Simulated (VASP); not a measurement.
# GaN (P6_3mc) in VASP: single point with LDA

Aim: the single point of GaN with LDA.

Everything below comes from runs of VASP 6.6.1. Logs are shortened: lines on timing, memory, paths and dates and some standing lists are left out, and cuts for length are marked.

### 1 The cell of the first run

The structure is hexagonal, space group P6_3mc (No. 186). The conventional cell has a = 3.180 Å, b = 3.180 Å, c = 5.166 Å, α = 90.00°, β = 90.00°, γ = 120.00°. Within 2.6 Å of Ga (site symmetry 3m) lie 4 N at 1.94 to 1.95 Å. N (site symmetry 3m) has 4 Ga at 1.94 to 1.95 Å within 2.6 Å.

### 2 Single point, LDA

Contents of INCAR:

```
SYSTEM = GaN
ALGO = Normal ; EDIFF = 1E-6
ENCUT = 600 ; GGA = CA
GGA_COMPAT = .FALSE. ; ISIF = 2
ISMEAR = 0 ; LASPH = .TRUE.
LCHARG = .TRUE. ; LELF = .TRUE.
LREAL = .FALSE. ; LVHAR = .TRUE.
LWAVE = .FALSE. ; NBANDS = 26
NELM = 120 ; PREC = Accurate
SIGMA = 0.01
```

Contents of KPOINTS:

```
k-points
0
G
  6 6 4
  0 0 0
```

Contents of POSCAR:

```
GaN
1.0
    3.1800000000      0.0000000000      0.0000000000
   -1.5900000000      2.7539600000      0.0000000000
    0.0000000000      0.0000000000      5.1660000000
Ga N
2 2
Direct
    0.3333333333      0.6666666667      0.0000000000
    0.6666666667      0.3333333333      0.5000000000
    0.3333333333      0.6666666667      0.3750000000
    0.6666666667      0.3333333333      0.8750000000
```

Potentials or basis: VASP PAW LDA potentials, release 64 (Ga_d, N).

On the command line:

```sh
$ cat potpaw_LDA.64/Ga_d/POTCAR potpaw_LDA.64/N/POTCAR > POTCAR
$ mpirun -np 1 vasp_std > vasp.out
```

OUTCAR:

```text
SYSTEM = GaN
   EDIFF = 1E-6
   ENCUT = 600
   GGA = CA
   ISIF = 2
   ISMEAR = 0
   LASPH = .TRUE.
   LREAL = .FALSE.
   NELM = 120
   PREC = Accurate

 ion  position               nearest neighbor table
   1  0.333  0.667  0.000-   3 1.94   4 1.95   4 1.95   4 1.95
   2  0.667  0.333  0.500-   4 1.94   3 1.95   3 1.95   3 1.95
   3  0.333  0.667  0.375-   1 1.94   2 1.95   2 1.95   2 1.95
   4  0.667  0.333  0.875-   2 1.94   1 1.95   1 1.95   1 1.95

  LATTYP: Found a hexagonal cell.
 ALAT       =     3.1800000000
 C/A-ratio  =     1.6245283019

  Lattice vectors:

 A1 = (   3.1800000000,   0.0000000000,   0.0000000000)
 A2 = (  -1.5900000000,   2.7539600000,   0.0000000000)
 A3 = (   0.0000000000,   0.0000000000,   5.1660000000)

Analysis of symmetry for initial positions (statically):
=====================================================================
 Subroutine PRICEL returns:
 Original cell was already a primitive cell.

 Routine SETGRP: Setting up the symmetry group for a
 hexagonal supercell.

 Subroutine GETGRP returns: Found 12 space group operations
 (whereof  6 operations were pure point group operations)
 out of a pool of 24 trial point group operations.

The static configuration has the point symmetry C_3v.
 The point group associated with its full space group is C_6v.

Analysis of symmetry for dynamics (positions and initial velocities):
=====================================================================
 Subroutine PRICEL returns:
 Original cell was already a primitive cell.

 Routine SETGRP: Setting up the symmetry group for a
 hexagonal supercell.

 Subroutine GETGRP returns: Found 12 space group operations
 (whereof  6 operations were pure point group operations)
 out of a pool of 24 trial point group operations.

The dynamic configuration has the point symmetry C_3v.
 The point group associated with its full space group is C_6v.

 Subroutine INISYM returns: Found 12 space group operations
 (whereof  6 operations are pure point group operations),
 and found     1 'primitive' translations

----------------------------------------------------------------------------------------

                                     Primitive cell

  volume of cell :      45.2417

  direct lattice vectors                    reciprocal lattice vectors
     3.180000000  0.000000000  0.000000000     0.314465409  0.181556740  0.000000000
    -1.590000000  2.753960000  0.000000000     0.000000000  0.363113480  0.000000000
     0.000000000  0.000000000  5.166000000     0.000000000  0.000000000  0.193573364

  length of vectors
     3.180000000  3.179999321  5.166000000     0.363113403  0.363113480  0.193573364

  position of ions in fractional coordinates (direct lattice)
     0.333333333  0.666666667  0.000000000
     0.666666667  0.333333333  0.500000000
     0.333333333  0.666666667  0.375000000
     0.666666667  0.333333333  0.875000000

  ion indices of the primitive-cell ions
   primitive index   ion index
                 1           1
                 2           2
                 3           3
                 4           4

----------------------------------------------------------------------------------------

 KPOINTS: k-points

Automatic generation of k-mesh.
 Grid dimensions read from file:
 generate k-points for:    6    6    4

 Generating k-lattice:

  Cartesian coordinates                     Fractional coordinates (reciprocal lattice)
     0.052410901  0.030259457  0.000000000     0.166666667 -0.000000000  0.000000000
     0.000000000  0.060518913  0.000000000     0.000000000  0.166666667  0.000000000
     0.000000000  0.000000000  0.048393341     0.000000000  0.000000000  0.250000000

  Length of vectors
     0.060518900  0.060518913  0.048393341

  Shift w.r.t. Gamma in fractional coordinates (k-lattice)
     0.000000000  0.000000000  0.000000000

 Subroutine IBZKPT returns following result:
 ===========================================

 Found     21 irreducible k-points:

 Following reciprocal coordinates:
            Coordinates               Weight
  0.000000  0.000000  0.000000      1.000000
  0.166667 -0.000000  0.000000      6.000000
  0.333333  0.000000  0.000000      6.000000
  0.500000  0.000000  0.000000      3.000000
  0.166667  0.166667  0.000000      6.000000
  0.333333  0.166667  0.000000     12.000000
[... 13 lines left out ...]
  0.333333  0.166667  0.500000     12.000000
  0.333333  0.333333  0.500000      2.000000
   k-points           NKPTS =     21   k-points in BZ     NKDIM =     21   number of bands    NBANDS=     26
   number of dos      NEDOS =    301   number of ions     NIONS =      4
   total plane-waves  NPLWV =  32928
   dimension x,y,z NGX =    28 NGY =   28 NGZ =   42
   dimension x,y,z NGXF=    56 NGYF=   56 NGZF=   84
   ions per type =               2   2
   NGX,Y,Z   is equivalent  to a cutoff of  14.64, 14.64, 13.52 a.u.
   NGXF,Y,Z  is equivalent  to a cutoff of  29.28, 29.28, 27.03 a.u.
 SYSTEM =  GaN
   PREC   = accura    normal or accurate (medium, high low for compatibility)
   ISTART =      0    job   : 0-new  1-cont  2-samecut
   ICHARG =      2    charge: 1-file 2-atom 10-const
   ISPIN  =      1    spin polarized calculation?
   LNONCOLLINEAR =      F non collinear calculations
   LSORBIT =      F    spin-orbit coupling
   LASPH  =      T    aspherical Exc in radial PAW
   ENCUT  =  600.0 eV  44.10 Ry    6.64 a.u.   6.35  6.35 10.32*2*pi/ulx,y,z
   NELM   =    120;   NELMIN=  2; NELMDL= -5     # of ELM steps
   EDIFF  = 0.1E-05   stopping-criterion for ELM
   LREAL  =      F    real-space projection
   EDIFFG = 0.1E-04   stopping-criterion for IOM
   NSW    =      0    number of steps for IOM
   IBRION =     -1    ionic relax: 0-MD 1-quasi-New 2-CG
   NFREE  =      0    steps in history (QN), initial steepest desc. (CG)
   ISIF   =      2    stress and relaxation
   ISYM   =      2    0-nonsym 1-usesym 2-fastsym
   POTIM  = 0.5000    time-step for ionic-motion
   TEBEG  =    0.0;   TEEND  =   0.0 temperature during run
   PSTRESS=    0.0 pullay stress
   NELECT =      36.0000    total number of electrons
   NUPDOWN=      -1.0000    fix difference up-down
   EMIN   =  10.00;   EMAX   =-10.00  energy-range for DOS
   EFERMI =   0.00;   METHOD = LEGACY
   ISMEAR =     0;   SIGMA  =   0.01  broadening in eV -4-tet -1-fermi 0-gaus
   EFERMI_NEDOS =   21; number of points for ismear=-14 and -15
   IALGO  =     38    algorithm
   IMIX   =      4    mixing-type and parameters
     AMIX     =   0.40;   BMIX     =  1.00
     AMIX_MAG =   1.60;   BMIX_MAG =  1.00
  volume/ion in A,a.u.               =      11.31        76.33
  Fermi-wavevector in a.u.,A,eV,Ry     =   1.517036  2.866783 31.312433  2.301399
  Thomas-Fermi vector in A             =   2.626346
   LORBIT       =      0    0 simple, 1 ext, 2 COOP (PROOUT), +10 PAW based schemes
   GGA     = CA    functional components
   LHFCALC =     F    Hartree Fock is set to
   AEXX    =    0.0000 exact exchange contribution
   IVDW    =     0    specifies the selected vdW correction
   LEPSILON=     F    determine dielectric tensor
   LRPA    =     F    only Hartree local field effects (RPA)
 non-spin polarized calculation
 Gauss-broadening in eV      SIGMA  =   0.01
  energy-cutoff  :      600.00
  volume of cell :       45.24
 maximum number of plane-waves:      1530
 NGX is ok and might be reduce to    28

 number of electron      35.9999992 magnetization

 Free energy of the ion-electron system (eV)
  ---------------------------------------------------
  ext. energy  EPLUGINS =         0.00000000
  ---------------------------------------------------
  free energy    TOTEN  =       -27.89696727 eV

  energy without entropy =      -27.89696727  energy(sigma->0) =      -27.89696727

 E-fermi :   5.2689     XC(G=0): -12.1736

 val. band max:        5.1854925991   @ k =   0.0000   0.0000   0.0000
 cond. band min:       7.1727077619   @ k =   0.0000   0.0000   0.0000
 fundamental gap:      1.9872151629
 Fermi energy:         5.2688652557

 k-point     1 :       0.0000    0.0000    0.0000
  band No.  band energies     occupation
      1     -10.7564      2.00000
      2      -9.8512      2.00000
      3      -8.3877      2.00000
      4      -8.3654      2.00000
      5      -8.3654      2.00000
      6      -8.3015      2.00000
[... 18 lines left out ...]
     25      16.7752      0.00000
     26      16.7752      0.00000

 k-point     2 :       0.1667   -0.0000    0.0000
  band No.  band energies     occupation
      1     -10.4955      2.00000
      2      -9.7951      2.00000
      3      -8.3534      2.00000
      4      -8.3308      2.00000
      5      -8.2879      2.00000
      6      -8.2508      2.00000
[... 18 lines left out ...]
     25      16.4817      0.00000
     26      17.2861      0.00000

 k-point     3 :       0.3333    0.0000    0.0000
  band No.  band energies     occupation
      1     -10.0327      2.00000
      2      -9.7229      2.00000
      3      -8.3150      2.00000
      4      -8.2953      2.00000
      5      -8.2170      2.00000
      6      -8.1506      2.00000
[... 18 lines left out ...]
     25      16.6866      0.00000
     26      18.2606      0.00000

 k-point     4 :       0.5000    0.0000    0.0000
  band No.  band energies     occupation
      1      -9.8667      2.00000
      2      -9.7036      2.00000
      3      -8.3188      2.00000
      4      -8.2938      2.00000
      5      -8.1992      2.00000
      6      -8.1517      2.00000
[... 18 lines left out ...]
     25      17.4997      0.00000
     26      18.4429      0.00000
[... 409 lines left out ...]
      1      -9.8428      2.00000
      2      -9.8428      2.00000
      3      -8.2822      2.00000
      4      -8.2822      2.00000
      5      -8.2539      2.00000
      6      -8.2539      2.00000
[... 18 lines left out ...]
     25      16.8084      0.00000
     26      16.8084      0.00000

 k-point    20 :       0.3333    0.1667    0.5000
  band No.  band energies     occupation
      1      -9.7245      2.00000
      2      -9.7245      2.00000
      3      -8.2864      2.00000
      4      -8.2864      2.00000
      5      -8.2124      2.00000
      6      -8.2124      2.00000
[... 18 lines left out ...]
     25      17.4943      0.00000
     26      17.4943      0.00000

 k-point    21 :       0.3333    0.3333    0.5000
  band No.  band energies     occupation
      1      -9.6917      2.00000
      2      -9.6917      2.00000
      3      -8.2483      2.00000
      4      -8.2483      2.00000
      5      -8.2292      2.00000
      6      -8.2292      2.00000
[... 18 lines left out ...]
     25      19.0524      0.00000
     26      19.0535      0.00000

------------------------ aborting loop because EDIFF is reached ----------------------------------------

  FORCE on cell =-STRESS in cart. coord.  units (eV):
  Direction    XX          YY          ZZ          XY          YZ          ZX
  --------------------------------------------------------------------------------------
  -------------------------------------------------------------------------------------
  Total       -1.1987427     -1.1987420     -0.6031555      0.0000000     -0.0000000     -0.0000000
  in kB      -42.4519271    -42.4519029    -21.3599728      0.0000000     -0.0000000     -0.0000000
  external PRESSURE =     -35.4212676 kB  Pullay stress =       0.0000000 kB

 VOLUME and BASIS-vectors are now :
 -----------------------------------------------------------------------------
  energy-cutoff  :      600.00
  volume of cell :       45.24
      direct lattice vectors                 reciprocal lattice vectors
     3.180000000  0.000000000  0.000000000     0.314465409  0.181556740  0.000000000
    -1.590000000  2.753960000  0.000000000     0.000000000  0.363113480  0.000000000
     0.000000000  0.000000000  5.166000000     0.000000000  0.000000000  0.193573364

 POSITION                                       TOTAL-FORCE (eV/Angst)
 -----------------------------------------------------------------------------------
     -0.00000      1.83597      0.00000        -0.000000     -0.000000     -0.127861
      1.59000      0.91799      2.58300        -0.000000      0.000000     -0.127861
     -0.00000      1.83597      1.93725         0.000000     -0.000000      0.127861
      1.59000      0.91799      4.52025         0.000000      0.000000      0.127861
 -----------------------------------------------------------------------------------
    total drift:                               -0.000000     -0.000000      0.000244

  FREE ENERGIE OF THE ION-ELECTRON SYSTEM (eV)
  ---------------------------------------------------
  free  energy   TOTEN  =       -27.8969672712 eV

  energy  without entropy=      -27.8969672712  energy(sigma->0) =      -27.89696727
```

Wall time 40 s (1 thread of Intel Xeon 8481C, shared host); peak memory 0.16 GiB.

What came out:

```
Free energy            : -27.8970 eV
Pressure               : -3.5 GPa
Largest force          : 0.128 eV/Å
Band gap on the k mesh : 1.99 eV
```

Forces on the atoms (eV/Å):
```
Ga   0.000  0.000 -0.128
Ga   0.000  0.000 -0.128
N    0.000  0.000  0.128
N    0.000  0.000  0.128
```

Caveat: the cell stands under tension. As with any semilocal functional, this LDA gap is likely too small.
